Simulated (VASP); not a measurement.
Crystal: Re.

```
Re
1.0
     2.58033    0.00000    0.00000
     0.00000    2.58033    0.00000
     0.00000    0.00000    2.58033
Re
1
Direct
  0.00000 0.00000 0.00000
```

This isn't the form of Re at room conditions, which is hcp.

Base run:

```yaml
Program: VASP 6.6.1
Functional: PBE
Potentials_or_basis: VASP PAW PBE potentials, release 64 (Re)
Cutoff: 600 eV
k_mesh: 12 × 12 × 12
Occupations: fermi-dirac, width 0.08 eV
Spin: no spin polarisation
```

Its results: band gap on the k mesh zero (an odd number of electrons rules out a gap without spin polarisation); pressure -0.9 GPa.

The run is repeated on the same cell with these changes: functional from PBE to PBEsol. What comes out?

Band gap on the k mesh zero (an odd number of electrons rules out a gap without spin polarisation); pressure -8.8 GPa.

PBEsol binds more tightly than PBE, so the same cell stands under less pressure.

Caveats: spin-orbit coupling is left out, which moves the levels of the heavy elements; the cell stands under tension (at least some runs); the PAW data sets were made with another functional, which shifts forces and pressure a little (at least some runs).

Wall times: PBEsol single point, 12 s; PBE single point, 13 s. They ran on one MPI rank of Intel Xeon (Emerald Rapids). Launch command: `mpirun -np 1 vasp_std > vasp.out`. Each time covers all that its run computed. The hosts were shared with other jobs, which can slow a run.
